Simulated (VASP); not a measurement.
Wanted: the native input for a VASP 6.6.1 run.

- Task: single point
- Functional: r2SCAN
- Potentials or basis: VASP PAW PBE potentials, release 64 (Ga_d, N_h)
- Cutoff: 1460 eV
- k mesh: 8 × 8 × 5
- Occupations: gaussian, width 0.01 eV
- Spin: no spin polarisation
- Dipole correction: no
- Further INCAR settings: ALGO = Normal; EDIFF = 1e-06; NBANDS = 26

GaN:

```xyz
4
Lattice="3.1513 0.0000 0.0000 -1.5756 2.7291 0.0000 0.0000 0.0000 5.2082" Properties=species:S:1:pos:R:3 pbc="T T T"
Ga    0.0000    1.8194    0.0071
Ga    1.5756    0.9097    2.6112
N     0.0000    1.8194    1.9564
N     1.5756    0.9097    4.5605
```

The input as run:

POSCAR

```
GaN
1.0
    3.1512880201      0.0000000000      0.0000000000
   -1.5756440100      2.7290954800      0.0000000000
    0.0000000000      0.0000000000      5.2082292244
Ga N
2 2
Direct
    0.3333333333      0.6666666667      0.0013576757
    0.6666666667      0.3333333333      0.5013576757
    0.3333333333      0.6666666667      0.3756423243
    0.6666666667      0.3333333333      0.8756423243
```

INCAR.step1

```
ALGO = Normal
EDIFF = 1E-5
ENCUT = 1460
GGA = PE
GGA_COMPAT = F
ISMEAR = 0
LASPH = T
LCHARG = F
LREAL = F
LWAVE = T
NBANDS = 26
NELM = 120
PREC = Accurate
SIGMA = 0.01
```

INCAR.step2

```
ALGO = Normal
EDIFF = 1E-6
ENCUT = 1460
GGA_COMPAT = F
ISIF = 2
ISMEAR = 0
ISTART = 1
LASPH = T
LCHARG = T
LELF = T
LMIXTAU = T
LREAL = F
LVHAR = T
LWAVE = F
METAGGA = R2SCAN
NBANDS = 26
NELM = 120
PREC = Accurate
SIGMA = 0.01
```

KPOINTS

```
k-points
0
Gamma
  8 8 5
```

Potentials or basis: VASP PAW PBE potentials, release 64 (Ga_d, N_h).

Command:

```console
$ cat potpaw_PBE.64/Ga_d/POTCAR potpaw_PBE.64/N_h/POTCAR > POTCAR
$ cp INCAR.step1 INCAR
$ mpirun -np 1 vasp_std > vasp.out
$ cp INCAR.step2 INCAR
$ mpirun -np 1 vasp_std > vasp.out
```

Results of the run:

* Pressure: 4.2 GPa
* Largest force: 0.005 eV/Å
* Band gap on the k mesh: 2.39 eV

Caveat: the cell stands under pressure; the PAW data sets were made with another functional, which shifts forces and pressure a little.

It took 8.2 min on 1 thread of Intel(R) Xeon(R) Platinum 8259CL CPU @ 2.50GHz (Skylake/Cascade Lake) (shared host), peak memory 0.45 GiB.
